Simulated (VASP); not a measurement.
Wanted: the native input for a VASP 6.6.1 run.

| Item | Value |
| --- | --- |
| Task | single point |
| Functional | LDA |
| Potentials or basis | VASP PAW LDA potentials, release 64 (La, As) |
| Cutoff | 520 eV |
| k mesh | 6 × 6 × 6 |
| Occupations | fermi-dirac, width 0.1 eV |
| Spin | no spin polarisation |
| Dipole correction | no |
| Further INCAR settings | ALGO = Normal; EDIFF = 1e-06; NBANDS = 15 |

The structure of LaAs lies in POSCAR:

```
LaAs
1.0
    0.0609300000      3.0083500000      3.0295100000
    3.0377100000     -0.0333200000      3.1237600000
    3.0708700000      3.1357700000     -0.0664800000
La As
1 1
Direct
    0.4880000000      0.5057300000      0.5221300000
    0.0205851760      0.9899826595      0.9850032085
```

One way to write it, as run:

INCAR

```
  PREC = Accurate
  ENCUT = 520
  EDIFF = 1E-6
  ISMEAR = -1
  SIGMA = 0.1
  LREAL = F
  LASPH = T
  NELM = 60
  ALGO = Normal
  ISIF = 2
  LWAVE = F
  LCHARG = F
  NBANDS = 15
```

KPOINTS

```
regular mesh
0
Gamma
  6 6 6
```

Potentials or basis: VASP PAW LDA potentials, release 64 (La, As).

The run is started by

```bash
$ cat potpaw_LDA.64/La/POTCAR potpaw_LDA.64/As/POTCAR > POTCAR
$ mpirun -np 1 vasp_std > vasp.out
```

Results of the run:

```
Pressure               : -2.1 GPa
Largest force          : 0.674 eV/Å
Band gap on the k mesh : zero (bands 8 and 9 overlap by 0.13 eV)
```

Caveat: the stress differs along the axes, from -4 to 1 GPa; semilocal functionals underestimate gaps, and a narrow one can read as zero; spin-orbit coupling is left out, which moves the levels of the heavy elements.

Run time: 67 s on 1 thread of Intel Xeon 8259CL (shared host), peak memory 0.26 GiB.
